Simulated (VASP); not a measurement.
# TiC18 in VASP: single point with PBE

Aim: the single point of TiC18 with PBE.

Everything below comes from runs of VASP 6.6.1. Logs are shortened: lines on timing, memory, paths and dates and some standing lists are left out, and cuts for length are marked.

## Step 1: The cell of the first run

The cell holds a slab with vacuum, 19 atoms: a = 7.398 Å, b = 7.398 Å, c = 11.000 Å, α = 90.00°, β = 90.00°, γ = 120.00°.

## Step 2: Single point, PBE, collinear spin

Input file INCAR:

```
ALGO = Normal ; AMIX = 0.1
AMIX_MAG = 0.4 ; BMIX = 1E-4
BMIX_MAG = 1E-4 ; EDIFF = 1E-6
ENCUT = 640 ; GGA = PE
GGA_COMPAT = F ; ISIF = 2
ISMEAR = -1 ; ISPIN = 2
LASPH = T ; LCHARG = F
LMAXMIX = 4 ; LORBIT = 11
LREAL = F ; LWAVE = F
MAGMOM = 0 0 0 0 0 0 0 0 0 0 0 0 0 0 0 0 0 0 1.52 ; NBANDS = 61
NELM = 300 ; NELMDL = -8
PREC = Accurate ; SIGMA = 0.05
```

Input file KPOINTS:

```
k-points
0
Gamma
  2 2 1
```

Input file POSCAR:

```
TiC18
1.0
    7.3980000000      0.0000000000      0.0000000000
   -3.6990000000      6.4068560000      0.0000000000
    0.0000000000      0.0000000000     11.0000000000
C Ti
18 1
Direct
   -0.0003395763      0.0001570193      0.0920262727
    0.2226932131      0.1125091621      0.0825268182
   -0.0009201462      0.3329077476      0.0923832727
    0.2219636402      0.4446074643      0.0923907273
   -0.0008784270      0.6659403614      0.0940165455
    0.2222152354      0.7776010574      0.0920480000
    0.3345679761      0.0006333840      0.0825486364
    0.5571065099      0.1117899325      0.0892714545
    0.3338493300      0.3350468623      0.0892596364
    0.5554403160      0.4447849304      0.0910315455
    0.3335931989      0.6659728266      0.0933213636
    0.5549666114      0.7770202733      0.0923870000
    0.6666664077     -0.0000956788      0.0923945455
    0.8880320347      0.1115347372      0.0933097273
    0.6668447986      0.3333800541      0.0910344545
    0.8880902591      0.4434254492      0.0934152727
    0.6654846047      0.6660305772      0.0934109091
    0.8880004458      0.7770622596      0.0940106364
    0.1949024315      0.9729467932      0.2655772727
```

Potentials or basis: VASP PAW PBE potentials, release 64 (C, Ti_sv).

Started as:

```console
$ cat potpaw_PBE.64/C/POTCAR potpaw_PBE.64/Ti_sv/POTCAR > POTCAR
$ mpirun -np 4 vasp_std > vasp.out
```

OUTCAR:

```text
AMIX = 0.1
   AMIX_MAG = 0.4
   EDIFF = 1E-6
   ENCUT = 640
   GGA = PE
   ISIF = 2
   ISMEAR = -1
   ISPIN = 2
   LASPH = T
   LORBIT = 11
   LREAL = F
   NELM = 300
   NELMDL = -8
   PREC = Accurate

 ion  position               nearest neighbor table
   1  1.000  0.000  0.092-  14 1.43  18 1.43   2 1.43  19 2.46
   2  0.223  0.113  0.083-   9 1.43   1 1.43   7 1.43  19 2.22
   3  0.999  0.333  0.092-  14 1.42  16 1.42   4 1.43
   4  0.222  0.445  0.092-  11 1.42   9 1.42   3 1.43
   5  0.999  0.666  0.094-  18 1.42  16 1.43   6 1.43
   6  0.222  0.778  0.092-  11 1.43   5 1.43   7 1.43  19 2.46
   7  0.335  0.001  0.083-   8 1.43   6 1.43   2 1.43  19 2.23
   8  0.557  0.112  0.089-  13 1.42  15 1.42   7 1.43
   9  0.334  0.335  0.089-   4 1.42  10 1.42   2 1.43
  10  0.555  0.445  0.091-  17 1.42   9 1.42  15 1.43
  11  0.334  0.666  0.093-   4 1.42  12 1.42   6 1.43
  12  0.555  0.777  0.092-  11 1.42  17 1.42  13 1.43
  13  0.667  1.000  0.092-  14 1.42   8 1.42  12 1.43
  14  0.888  0.112  0.093-  13 1.42   3 1.42   1 1.43
  15  0.667  0.333  0.091-  16 1.42   8 1.42  10 1.43
  16  0.888  0.443  0.093-  15 1.42   3 1.42   5 1.43
  17  0.665  0.666  0.093-  10 1.42  12 1.42  18 1.43
  18  0.888  0.777  0.094-   5 1.42  17 1.43   1 1.43
  19  0.195  0.973  0.266-   2 2.22   7 2.23   1 2.46   6 2.46

  LATTYP: Found a hexagonal cell.
 ALAT       =     7.3980000000
 C/A-ratio  =     1.4868883482

  Lattice vectors:

 A1 = (   7.3980000000,   0.0000000000,   0.0000000000)
 A2 = (  -3.6990000000,   6.4068560000,   0.0000000000)
 A3 = (   0.0000000000,   0.0000000000,  11.0000000000)

Analysis of symmetry for initial positions (statically):
=====================================================================
 Subroutine PRICEL returns:
 Original cell was already a primitive cell.

 Routine SETGRP: Setting up the symmetry group for a
 hexagonal supercell.

 Subroutine GETGRP returns: Found  1 space group operations
 (whereof  1 operations were pure point group operations)
 out of a pool of 24 trial point group operations.

The static configuration has the point symmetry C_1 .

Analysis of symmetry for dynamics (positions and initial velocities):
=====================================================================
 Subroutine PRICEL returns:
 Original cell was already a primitive cell.

 Routine SETGRP: Setting up the symmetry group for a
 hexagonal supercell.

 Subroutine GETGRP returns: Found  1 space group operations
 (whereof  1 operations were pure point group operations)
 out of a pool of 24 trial point group operations.

The dynamic configuration has the point symmetry C_1 .

Analysis of structural, dynamic, and magnetic symmetry:
=====================================================================
 Subroutine PRICEL returns:
 Original cell was already a primitive cell.

 Routine SETGRP: Setting up the symmetry group for a
 hexagonal supercell.

 Subroutine GETGRP returns: Found  1 space group operations
 (whereof  1 operations were pure point group operations)
 out of a pool of 24 trial point group operations.

The overall configuration has the point symmetry C_1 .

 Subroutine INISYM returns: Found  1 space group operations
 (whereof  1 operations are pure point group operations),
 and found     1 'primitive' translations

----------------------------------------------------------------------------------------

                                     Primitive cell

  volume of cell :     521.3771

  direct lattice vectors                    reciprocal lattice vectors
     7.398000000  0.000000000  0.000000000     0.135171668  0.078041398  0.000000000
    -3.699000000  6.406856000  0.000000000     0.000000000  0.156082796  0.000000000
     0.000000000  0.000000000 11.000000000     0.000000000  0.000000000  0.090909091

  length of vectors
     7.398000000  7.398000054 11.000000000     0.156082797  0.156082796  0.090909091

  position of ions in fractional coordinates (direct lattice)
     0.999660424  0.000157019  0.092026273
     0.222693213  0.112509162  0.082526818
[... 73 lines left out ...]
   number of dos      NEDOS =    301   number of ions     NIONS =     19
   total plane-waves  NPLWV = 393216
   dimension x,y,z NGX =    64 NGY =   64 NGZ =   96
   dimension x,y,z NGXF=   128 NGYF=  128 NGZF=  192
   ions per type =              18   1
   NGX,Y,Z   is equivalent  to a cutoff of  14.38, 14.38, 14.51 a.u.
   NGXF,Y,Z  is equivalent  to a cutoff of  28.76, 28.76, 29.02 a.u.
 SYSTEM =  unknown system
   PREC   = accura    normal or accurate (medium, high low for compatibility)
   ISTART =      0    job   : 0-new  1-cont  2-samecut
   ICHARG =      2    charge: 1-file 2-atom 10-const
   ISPIN  =      2    spin polarized calculation?
   LNONCOLLINEAR =      F non collinear calculations
   LSORBIT =      F    spin-orbit coupling
   LASPH  =      T    aspherical Exc in radial PAW
   ENCUT  =  640.0 eV  47.04 Ry    6.86 a.u.  15.26 15.26 22.69*2*pi/ulx,y,z
   NELM   =    300;   NELMIN=  2; NELMDL= -8     # of ELM steps
   EDIFF  = 0.1E-05   stopping-criterion for ELM
   LREAL  =      F    real-space projection
   EDIFFG = 0.1E-04   stopping-criterion for IOM
   NSW    =      0    number of steps for IOM
   IBRION =     -1    ionic relax: 0-MD 1-quasi-New 2-CG
   NFREE  =      0    steps in history (QN), initial steepest desc. (CG)
   ISIF   =      2    stress and relaxation
   ISYM   =      2    0-nonsym 1-usesym 2-fastsym
   POTIM  = 0.5000    time-step for ionic-motion
   TEBEG  =    0.0;   TEEND  =   0.0 temperature during run
   PSTRESS=    0.0 pullay stress
   NELECT =      84.0000    total number of electrons
   NUPDOWN=      -1.0000    fix difference up-down
   EMIN   =  10.00;   EMAX   =-10.00  energy-range for DOS
   EFERMI =   0.00;   METHOD = LEGACY
   ISMEAR =    -1;   SIGMA  =   0.05  broadening in eV -4-tet -1-fermi 0-gaus
   EFERMI_NEDOS =   21; number of points for ismear=-14 and -15
   IALGO  =     38    algorithm
   IMIX   =      4    mixing-type and parameters
     AMIX     =   0.10;   BMIX     =  0.00
     AMIX_MAG =   0.40;   BMIX_MAG =  0.00
  volume/ion in A,a.u.               =      27.44       185.18
  Fermi-wavevector in a.u.,A,eV,Ry     =   0.890808  1.683382 10.796743  0.793538
  Thomas-Fermi vector in A             =   2.012546
   LORBIT       =     11    0 simple, 1 ext, 2 COOP (PROOUT), +10 PAW based schemes
   GGA     = PE    functional components
   LHFCALC =     F    Hartree Fock is set to
   AEXX    =    0.0000 exact exchange contribution
   IVDW    =     0    specifies the selected vdW correction
   LEPSILON=     F    determine dielectric tensor
   LRPA    =     F    only Hartree local field effects (RPA)
 spin polarized calculation
  energy-cutoff  :      640.00
  volume of cell :      521.38
 maximum number of plane-waves:     19257
 NGX is ok and might be reduce to    64

 number of electron      84.0000003 magnetization       3.0004982

 Free energy of the ion-electron system (eV)
  ---------------------------------------------------
  ext. energy  EPLUGINS =         0.00000000
  ---------------------------------------------------
  free energy    TOTEN  =      -170.13353323 eV

  energy without entropy =     -170.09086903  energy(sigma->0) =     -170.11220113

 E-fermi :  -0.3516     XC(G=0):  -4.4854

 val. band max:       -0.4144969445   @ k =   0.0000   0.0000   0.0000
 cond. band min:      -0.3261525970   @ k =   0.0000   0.5000   0.0000
 fundamental gap:      0.0883443475
 Fermi energy:        -0.3515745834

 spin component 1

 k-point     1 :       0.0000    0.0000    0.0000
  band No.  band energies     occupation
      1     -58.0404      1.00000
      2     -34.4833      1.00000
      3     -34.3798      1.00000
      4     -34.3777      1.00000
      5     -20.3883      1.00000
      6     -17.9935      1.00000
[... 217 lines left out ...]
     53       3.2039      0.00000
     54       3.4294      0.00000
 Fermi energy:        -0.3515745834

 spin component 2

 k-point     1 :       0.0000    0.0000    0.0000
  band No.  band energies     occupation
      1     -56.3243      1.00000
      2     -32.8570      1.00000
      3     -32.6442      1.00000
      4     -32.5672      1.00000
      5     -20.3652      1.00000
      6     -17.9503      1.00000
[... 217 lines left out ...]
     53       3.7766      0.00000
     54       4.0565      0.00000
 [bands above 54 left out]

------------------------ aborting loop because EDIFF is reached ----------------------------------------

  FORCE on cell =-STRESS in cart. coord.  units (eV):
  Direction    XX          YY          ZZ          XY          YZ          ZX
  --------------------------------------------------------------------------------------
  -------------------------------------------------------------------------------------
  Total        4.2182532      4.2610197     -0.7353696      0.0383951     -1.3613891     -0.7844113
  in kB       12.9625740     13.0939944     -2.2597702      0.1179872     -4.1835106     -2.4104741
  external PRESSURE =       7.9322661 kB  Pullay stress =       0.0000000 kB

 VOLUME and BASIS-vectors are now :
 -----------------------------------------------------------------------------
  energy-cutoff  :      640.00
  volume of cell :      521.38
      direct lattice vectors                 reciprocal lattice vectors
     7.398000000  0.000000000  0.000000000     0.135171668  0.078041398  0.000000000
    -3.699000000  6.406856000  0.000000000     0.000000000  0.156082796  0.000000000
     0.000000000  0.000000000 11.000000000     0.000000000  0.000000000  0.090909091

 POSITION                                       TOTAL-FORCE (eV/Angst)
 -----------------------------------------------------------------------------------
      7.39491      0.00101      1.01229         0.004965      0.040222      0.039390
      1.23131      0.72083      0.90780         0.022987      0.077665     -0.025896
      6.15977      2.13289      1.01622         0.025458      0.034442      0.011335
     -0.00252      2.84854      1.01630         0.034405      0.036081     -0.015114
      4.92819      4.26658      1.03418         0.019476      0.027410      0.092256
     -1.23240      4.98198      1.01253         0.032240      0.024490      0.039281
[... 11 lines left out ...]
      3.69507      4.97853      1.03412         0.013878      0.030575      0.092391
     -2.15704      6.23353      2.92135        -0.406752     -0.706210     -0.141487
 -----------------------------------------------------------------------------------
    total drift:                               -0.000142     -0.000470     -0.002333

  FREE ENERGIE OF THE ION-ELECTRON SYSTEM (eV)
  ---------------------------------------------------
  free  energy   TOTEN  =      -170.1335332290 eV

  energy  without entropy=     -170.0908690260  energy(sigma->0) =     -170.11220113

 total charge

# of ion       s       p       d       tot
------------------------------------------
    1        0.855   1.793   0.000   2.648
    2        0.856   1.809   0.000   2.665
    3        0.860   1.794   0.000   2.655
    4        0.859   1.797   0.000   2.656
    5        0.858   1.789   0.000   2.647
    6        0.855   1.793   0.000   2.648
[... 11 lines left out ...]
   18        0.858   1.789   0.000   2.647
   19        2.140   6.002   2.123  10.265
--------------------------------------------------
tot         17.597  38.328   2.123  58.048

 magnetization (x)

# of ion       s       p       d       tot
------------------------------------------
    1        0.000   0.003   0.000   0.004
    2        0.000   0.009   0.000   0.010
    3        0.001   0.011   0.000   0.011
    4        0.000   0.004   0.000   0.005
    5        0.001   0.005   0.000   0.006
    6        0.000   0.003   0.000   0.004
[... 11 lines left out ...]
   18        0.001   0.005   0.000   0.006
   19        0.090   0.017   1.738   1.845
--------------------------------------------------
tot          0.097   0.083   1.738   1.918
```

Run time: 8 min. Hardware: 4 MPI ranks of AMD EPYC 7R43 (Zen 3), shared host; peak memory 0.38 GiB.

Results:

```
Free energy                                           : -170.1335 eV
Largest force                                         : 0.827 eV/Å
Net moment                                            : 3.00 μB per cell
Site moments                                          : C +0.00, +0.01, -0.00 (each value once); Ti +1.84 μB
Valence electrons inside the program's atomic spheres : C 2.65, 2.67, 2.66 (each value once); Ti 10.27
```

Forces in eV/Å, atoms in the order of the input:
```
C    0.005  0.040  0.039
C    0.023  0.078 -0.026
C    0.025  0.034  0.011
C    0.034  0.036 -0.015
C    0.019  0.027  0.092
C    0.032  0.024  0.039
C    0.056  0.059 -0.026
C    0.050  0.058 -0.057
C    0.025  0.072 -0.057
C    0.014  0.025 -0.026
C    0.032  0.022  0.013
C    0.017  0.039  0.011
C    0.014  0.048 -0.015
C    0.003  0.039  0.013
C    0.014  0.025 -0.026
C    0.006  0.029  0.039
C    0.022  0.020  0.039
C    0.014  0.031  0.092
Ti  -0.407 -0.706 -0.141
```

Levels at points of the mesh, in eV from the Fermi level:
Spin up:
```
           k point  band 40  band 41  band 42  band 43  band 44  band 45  band 46  band 47
(0.00, 0.00, 0.00)    -1.14    -0.95    -0.86    -0.44    -0.06     0.40     0.50     1.01
(0.50, 0.00, 0.00)    -2.90    -0.49    -0.39    -0.11     0.03     0.48     0.72     1.36
(0.00, 0.50, 0.00)    -2.90    -0.49    -0.39    -0.11     0.03     0.48     0.72     1.36
(0.50, 0.50, 0.00)    -2.88    -0.49    -0.37    -0.09    -0.08     0.51     0.71     1.53
```
Spin down:
```
           k point  band 37  band 38  band 39  band 40  band 41  band 42  band 43  band 44
(0.00, 0.00, 0.00)    -3.49    -3.49    -0.88    -0.88    -0.68    -0.62     1.03     1.89
(0.50, 0.00, 0.00)    -3.39    -3.20    -3.16    -2.87     0.57     0.99     1.23     1.35
(0.00, 0.50, 0.00)    -3.39    -3.20    -3.16    -2.87     0.57     0.99     1.23     1.35
(0.50, 0.50, 0.00)    -3.36    -3.25    -3.12    -2.86     0.54     1.04     1.15     1.39
```

Caveat: the k points lie up to 0.49 Å⁻¹ apart; there is no dipole correction, which matters where the two faces differ.
